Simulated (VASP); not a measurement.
# LiSc3 in VASP: further runs

LiSc3 is run at these levels: PBE; tasks: single point.

All numbers are computed with VASP 6.6.1; they aren't measurements. Logs are shortened: lines on timing, memory, paths and dates and some standing lists are left out, and cuts for length are marked.

## (1) The cell of the first run

The typed cell holds 4 atoms: a = 3.303 Å, b = 3.303 Å, c = 8.458 Å, α = 90.00°, β = 90.00°, γ = 90.02°.

The cell was generated, and may not be a known phase.

## (2) Single point, PBE

Contents of INCAR:

```
SYSTEM = LiSc3
  PREC = Accurate
  ENCUT = 520
  EDIFF = 1E-6
  ISMEAR = 0
  SIGMA = 0.1
  LREAL = .FALSE.
  LASPH = .TRUE.
  NELM = 100
  ALGO = Fast
  ISIF = 2
  LWAVE = .FALSE.
  LCHARG = .FALSE.
  GGA = PE
  NBANDS = 26
```

Contents of KPOINTS:

```
regular mesh
0
G
  12 12 4
  0 0 0
```

Contents of POSCAR:

```
LiSc3
1.0
    2.3354185162     -2.3362427843      0.0000000000
    2.3354185162      2.3362427843      0.0000000000
    0.0000000000      0.0000000000      8.4581313275
Li Sc
1 3
Direct
    0.0000000000      0.0000000000      0.0000000000
    0.5000000000      0.5000000000      0.7636434437
    0.0000000000      0.0000000000      0.5000000000
    0.5000000000      0.5000000000      0.2363565563
```

Potentials or basis: VASP PAW PBE potentials, release 64 (Li_sv, Sc_sv).

Run with:

```sh
> cat potpaw_PBE.64/Li_sv/POTCAR potpaw_PBE.64/Sc_sv/POTCAR > POTCAR
> mpirun -np 1 vasp_std > vasp.out
```

OUTCAR:

```text
SYSTEM = LiSc3
   PREC = Accurate
   ENCUT = 520
   EDIFF = 1E-6
   ISMEAR = 0
   LREAL = .FALSE.
   LASPH = .TRUE.
   NELM = 100
   ISIF = 2
   GGA = PE

 ion  position               nearest neighbor table
   1  0.000  0.000  0.000-
   2  0.500  0.500  0.764-   3 3.23   3 3.23   3 3.23   3 3.23
   3  0.000  0.000  0.500-   2 3.23   4 3.23   2 3.23   4 3.23   2 3.23   4 3.23   2 3.23   4 3.23

   4  0.500  0.500  0.236-   3 3.23   3 3.23   3 3.23   3 3.23

  LATTYP: Found a base centered orthorhombic cell.
 ALAT       =     4.6708370324
 B/A-ratio  =     1.0003529424
 C/A-ratio  =     1.8108384576

  Lattice vectors:

 A1 = (   2.3354185162,  -2.3362427843,   0.0000000000)
 A2 = (   2.3354185162,   2.3362427843,   0.0000000000)
 A3 = (   0.0000000000,   0.0000000000,   8.4581313275)

Analysis of symmetry for initial positions (statically):
=====================================================================
 Subroutine PRICEL returns:
 Original cell was already a primitive cell.

 Routine SETGRP: Setting up the symmetry group for a
 base centered orthorhombic supercell.

 Subroutine GETGRP returns: Found  8 space group operations
 (whereof  8 operations were pure point group operations)
 out of a pool of  8 trial point group operations.

The static configuration has the point symmetry D_2h.

Analysis of symmetry for dynamics (positions and initial velocities):
=====================================================================
 Subroutine PRICEL returns:
 Original cell was already a primitive cell.

 Routine SETGRP: Setting up the symmetry group for a
 base centered orthorhombic supercell.

 Subroutine GETGRP returns: Found  8 space group operations
 (whereof  8 operations were pure point group operations)
 out of a pool of  8 trial point group operations.

The dynamic configuration has the point symmetry D_2h.

 Subroutine INISYM returns: Found  8 space group operations
 (whereof  8 operations are pure point group operations),
 and found     1 'primitive' translations

----------------------------------------------------------------------------------------

                                     Primitive cell

  volume of cell :      92.2969

  direct lattice vectors                    reciprocal lattice vectors
     2.335418516 -2.336242784  0.000000000     0.214094389 -0.214018853  0.000000000
     2.335418516  2.336242784  0.000000000     0.214094389  0.214018853  0.000000000
     0.000000000  0.000000000  8.458131328     0.000000000  0.000000000  0.118229425

  length of vectors
     3.303363436  3.303363436  8.458131328     0.302721781  0.302721781  0.118229425

  position of ions in fractional coordinates (direct lattice)
     0.000000000  0.000000000  0.000000000
     0.500000000  0.500000000  0.763643444
     0.000000000  0.000000000  0.500000000
     0.500000000  0.500000000  0.236356556

  ion indices of the primitive-cell ions
   primitive index   ion index
                 1           1
                 2           2
                 3           3
                 4           4

----------------------------------------------------------------------------------------

 KPOINTS: regular mesh

Automatic generation of k-mesh.
 Grid dimensions read from file:
 generate k-points for:   12   12    4

 Generating k-lattice:

  Cartesian coordinates                     Fractional coordinates (reciprocal lattice)
     0.017841199 -0.017834904  0.000000000     0.083333333  0.000000000  0.000000000
     0.017841199  0.017834904  0.000000000     0.000000000  0.083333333  0.000000000
     0.000000000  0.000000000  0.029557356     0.000000000  0.000000000  0.250000000

  Length of vectors
     0.025226815  0.025226815  0.029557356

  Shift w.r.t. Gamma in fractional coordinates (k-lattice)
     0.000000000  0.000000000  0.000000000

 Subroutine IBZKPT returns following result:
 ===========================================

 Found    129 irreducible k-points:

 Following reciprocal coordinates:
            Coordinates               Weight
  0.000000  0.000000  0.000000      1.000000
  0.083333  0.000000  0.000000      4.000000
  0.166667  0.000000  0.000000      4.000000
  0.250000  0.000000  0.000000      4.000000
  0.333333  0.000000  0.000000      4.000000
  0.416667  0.000000  0.000000      4.000000
[... 16 lines left out ...]
  0.500000  0.166667  0.000000      4.000000
 -0.416667  0.166667  0.000000      4.000000
 [... further k-points ...]
   k-points           NKPTS =    129   k-points in BZ     NKDIM =    129   number of bands    NBANDS=     26
   number of dos      NEDOS =    301   number of ions     NIONS =      4
   total plane-waves  NPLWV =  50176
   dimension x,y,z NGX =    28 NGY =   28 NGZ =   64
   dimension x,y,z NGXF=    56 NGYF=   56 NGZF=  128
   ions per type =               1   3
   NGX,Y,Z   is equivalent  to a cutoff of  14.09, 14.09, 12.58 a.u.
   NGXF,Y,Z  is equivalent  to a cutoff of  28.18, 28.18, 25.16 a.u.
 SYSTEM =  LiSc3
   PREC   = accura    normal or accurate (medium, high low for compatibility)
   ISTART =      0    job   : 0-new  1-cont  2-samecut
   ICHARG =      2    charge: 1-file 2-atom 10-const
   ISPIN  =      1    spin polarized calculation?
   LNONCOLLINEAR =      F non collinear calculations
   LSORBIT =      F    spin-orbit coupling
   LASPH  =      T    aspherical Exc in radial PAW
   ENCUT  =  520.0 eV  38.22 Ry    6.18 a.u.   6.14  6.14 15.73*2*pi/ulx,y,z
   NELM   =    100;   NELMIN=  2; NELMDL= -5     # of ELM steps
   EDIFF  = 0.1E-05   stopping-criterion for ELM
   LREAL  =      F    real-space projection
   EDIFFG = 0.1E-04   stopping-criterion for IOM
   NSW    =      0    number of steps for IOM
   IBRION =     -1    ionic relax: 0-MD 1-quasi-New 2-CG
   NFREE  =      0    steps in history (QN), initial steepest desc. (CG)
   ISIF   =      2    stress and relaxation
   ISYM   =      2    0-nonsym 1-usesym 2-fastsym
   POTIM  = 0.5000    time-step for ionic-motion
   TEBEG  =    0.0;   TEEND  =   0.0 temperature during run
   PSTRESS=    0.0 pullay stress
   NELECT =      36.0000    total number of electrons
   NUPDOWN=      -1.0000    fix difference up-down
   EMIN   =  10.00;   EMAX   =-10.00  energy-range for DOS
   EFERMI =   0.00;   METHOD = LEGACY
   ISMEAR =     0;   SIGMA  =   0.10  broadening in eV -4-tet -1-fermi 0-gaus
   EFERMI_NEDOS =   21; number of points for ismear=-14 and -15
   IALGO  =     68    algorithm
   IMIX   =      4    mixing-type and parameters
     AMIX     =   0.40;   BMIX     =  1.00
     AMIX_MAG =   1.60;   BMIX_MAG =  1.00
  volume/ion in A,a.u.               =      23.07       155.71
  Fermi-wavevector in a.u.,A,eV,Ry     =   1.196134  2.260366 19.466364  1.430737
  Thomas-Fermi vector in A             =   2.332082
   LORBIT       =      0    0 simple, 1 ext, 2 COOP (PROOUT), +10 PAW based schemes
   GGA     = PE    functional components
   LHFCALC =     F    Hartree Fock is set to
   AEXX    =    0.0000 exact exchange contribution
   IVDW    =     0    specifies the selected vdW correction
   LEPSILON=     F    determine dielectric tensor
   LRPA    =     F    only Hartree local field effects (RPA)
 non-spin polarized calculation
 RMM-DIIS sequential band-by-band and
 Gauss-broadening in eV      SIGMA  =   0.10
  energy-cutoff  :      520.00
  volume of cell :       92.30
 maximum number of plane-waves:      2520
 NGX is ok and might be reduce to    28

 number of electron      36.0000002 magnetization

 Free energy of the ion-electron system (eV)
  ---------------------------------------------------
  ext. energy  EPLUGINS =         0.00000000
  ---------------------------------------------------
  free energy    TOTEN  =       -20.23384792 eV

  energy without entropy =      -20.20250638  energy(sigma->0) =      -20.21817715

 E-fermi :   3.1407     XC(G=0):  -9.3821

 val. band max:        3.1400441612   @ k =   0.5000   0.1667   0.5000
 cond. band min:       3.1422124555   @ k =   0.3333   0.3333   0.0000
 fundamental gap:      0.0021682943
 Fermi energy:         3.1407131809

 k-point     1 :       0.0000    0.0000    0.0000
  band No.  band energies     occupation
      1     -46.5291      2.00000
      2     -46.5260      2.00000
      3     -46.0827      2.00000
      4     -42.4352      2.00000
      5     -25.1909      2.00000
      6     -25.1691      2.00000
[... 18 lines left out ...]
     25       5.3007      0.00000
     26       5.8282      0.00000

 k-point     2 :       0.0833    0.0000    0.0000
  band No.  band energies     occupation
      1     -46.5278      2.00000
      2     -46.5249      2.00000
      3     -46.0817      2.00000
      4     -42.4350      2.00000
      5     -25.1879      2.00000
      6     -25.1698      2.00000
[... 18 lines left out ...]
     25       5.2660      0.00000
     26       5.9452      0.00000

 k-point     3 :       0.1667    0.0000    0.0000
  band No.  band energies     occupation
      1     -46.5242      2.00000
      2     -46.5218      2.00000
      3     -46.0789      2.00000
      4     -42.4345      2.00000
      5     -25.1805      2.00000
      6     -25.1724      2.00000
[... 18 lines left out ...]
     25       5.1678      0.00000
     26       5.8840      0.00000

 k-point     4 :       0.2500    0.0000    0.0000
  band No.  band energies     occupation
      1     -46.5194      2.00000
      2     -46.5175      2.00000
      3     -46.0751      2.00000
      4     -42.4339      2.00000
      5     -25.1818      2.00000
      6     -25.1781      2.00000
[... 18 lines left out ...]
     25       5.0250      0.00000
     26       5.7109      0.00000

 k-point     5 :       0.3333    0.0000    0.0000
  band No.  band energies     occupation
      1     -46.5146      2.00000
      2     -46.5132      2.00000
      3     -46.0713      2.00000
      4     -42.4332      2.00000
      5     -25.2198      2.00000
      6     -25.1997      2.00000
[... 18 lines left out ...]
     25       4.8798      0.00000
     26       5.3453      0.00000

 k-point     6 :       0.4167    0.0000    0.0000
  band No.  band energies     occupation
      1     -46.5110      2.00000
      2     -46.5101      2.00000
      3     -46.0686      2.00000
      4     -42.4328      2.00000
      5     -25.2545      2.00000
      6     -25.2301      2.00000
[... 427 lines left out ...]
 k-point    21 :       0.3333    0.1667    0.0000
  band No.  band energies     occupation
      1     -46.5102      2.00000
      2     -46.5090      2.00000
      3     -46.0672      2.00000
      4     -42.4326      2.00000
      5     -25.2086      2.00000
      6     -25.1950      2.00000
[... 18 lines left out ...]
     25       4.9057      0.00000
     26       5.4818      0.00000

 k-point    22 :       0.4167    0.1667    0.0000
  band No.  band energies     occupation
      1     -46.5068      2.00000
      2     -46.5059      2.00000
      3     -46.0643      2.00000
      4     -42.4321      2.00000
      5     -25.2426      2.00000
      6     -25.2276      2.00000
[... 18 lines left out ...]
     25       4.8336      0.00000
     26       5.5151      0.00000

 k-point    23 :       0.5000    0.1667    0.0000
  band No.  band energies     occupation
      1     -46.5055      2.00000
      2     -46.5048      2.00000
      3     -46.0633      2.00000
      4     -42.4319      2.00000
      5     -25.2552      2.00000
      6     -25.2395      2.00000
[... 18 lines left out ...]
     25       4.9193      0.00000
     26       5.5214      0.00000

 k-point    24 :      -0.4167    0.1667    0.0000
  band No.  band energies     occupation
      1     -46.5068      2.00000
      2     -46.5059      2.00000
      3     -46.0643      2.00000
      4     -42.4321      2.00000
      5     -25.2426      2.00000
      6     -25.2276      2.00000
[... 18 lines left out ...]
     25       4.8345      0.00000
     26       5.5156      0.00000

 [... further k-points ...]
[... 5 lines left out ...]
  --------------------------------------------------------------------------------------
  -------------------------------------------------------------------------------------
  Total        0.0057917      0.0009158     -0.0020793      0.0000000      0.0000000      0.0000000
  in kB        0.1005381      0.0158973     -0.0360952      0.0000000      0.0000000      0.0000000
  external PRESSURE =       0.0267801 kB  Pullay stress =       0.0000000 kB

 VOLUME and BASIS-vectors are now :
 -----------------------------------------------------------------------------
  energy-cutoff  :      520.00
  volume of cell :       92.30
      direct lattice vectors                 reciprocal lattice vectors
     2.335418516 -2.336242784  0.000000000     0.214094389 -0.214018853  0.000000000
     2.335418516  2.336242784  0.000000000     0.214094389  0.214018853  0.000000000
     0.000000000  0.000000000  8.458131328     0.000000000  0.000000000  0.118229425

 POSITION                                       TOTAL-FORCE (eV/Angst)
 -----------------------------------------------------------------------------------
      0.00000      0.00000      0.00000         0.000000      0.000000      0.000000
      2.33542      0.00000      6.45900        -0.000000      0.000000      0.004026
      0.00000      0.00000      4.22907         0.000000      0.000000      0.000000
      2.33542      0.00000      1.99913         0.000000      0.000000     -0.004026
 -----------------------------------------------------------------------------------
    total drift:                                0.000000      0.000000     -0.000000

  FREE ENERGIE OF THE ION-ELECTRON SYSTEM (eV)
  ---------------------------------------------------
  free  energy   TOTEN  =       -20.2338479152 eV

  energy  without entropy=      -20.2025063770  energy(sigma->0) =      -20.21817715
```

Wall time 9.9 min (1 thread of AMD EPYC 9R45 (Zen 5), shared host); peak memory 0.36 GiB.

What came out:

```
Free energy            : -20.2338 eV
Largest force          : 0.004 eV/Å
Band gap on the k mesh : zero (bands 18 and 19 overlap by 0.55 eV)
```

Forces in eV/Å, atoms in the order of the input:
```
Li   0.000  0.000  0.000
Sc   0.000  0.000  0.004
Sc   0.000  0.000  0.000
Sc   0.000  0.000 -0.004
```

Caveat: the cutoff is under 1.25 times the usual one of these potentials, so pressure, stress and relaxed cells hold a basis-set (Pulay) error.

(Continued in part 2 of 2.)

The gap in the log of VASP goes by the Fermi energy; the results here count the filled bands.